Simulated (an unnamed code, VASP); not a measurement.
**Two plane-wave programs on TeAu2S3**

```xyz
6
Lattice="5.0988 0.0000 0.0000 -2.5494 4.4157 0.0000 0.0000 0.0000 5.8047" Properties=species:S:1:pos:R:3 pbc="T T T"
Te    0.0000    0.0000    2.9024
S    -1.2747    2.2078    0.0000
S     2.5494    0.0000    0.0000
S     1.2747    2.2078    0.0000
Au    0.0000    2.9438    3.6483
Au    2.5494    1.4719    2.1564
```

Change from the starting cell: species swapped into the CsAu3S2 type (P-3m1, No. 164).

Alike in both runs: functional PBE; k mesh 2 × 2 × 3; occupations gaussian, width 0.15 eV; no spin polarisation.

The unnamed code relaxed the structure, and its values are those at the end. VASP's run is a single point on that final structure, the one shown.

```csv
,VASP,unnamed code
version,VASP 6.6.1,unnamed code
potentials or method,"VASP PAW PBE potentials, release 64 (Te, S, Au), cutoff 500 eV","scalar-relativistic, plane waves, PAW"
valence electrons in the cell,46,72
```

|  | VASP | unnamed code | unnamed code less VASP |
| --- | --- | --- | --- |
| gap on the k mesh at the Fermi level (eV) | none | none | - |
| pressure (GPa) | -0.1 | 0.1 | +0.17 |
| rms of the force components (eV/Å) | 0.004 | 0.001 | -0.0035 |

A gap of «none» marks a metal or a gap that the smearing closes. The functional is the same, so the differences come from potentials, cutoffs and numerics. VASP's potentials hold 46 valence electrons a cell and the unnamed code's 72, so a difference there can come from the potentials and not from the codes.

The k mesh is coarse, so the values compare programs but aren't converged. Spin-orbit coupling is off throughout.

How long it took:

|  | unnamed code | VASP |
| --- | --- | --- |
| wall time | 38 s | not given |
| run on | 1 thread | 1 core |
| processor | Arm Neoverse V1 | Intel Xeon 8259CL |
| launch command | `dft run input.yaml --threads 1 --pin off --max-ram 2560MiB --backend cpu --events-out ev --progress --plain --runs-dir out` | `mpirun -np 1 vasp_std > vasp.out` |

Each run was timed once on a host shared with other jobs, which can slow it. The unnamed code's time covers its whole relaxation, of 14 steps. The unnamed code was a development build. These times show the scale of the cost.
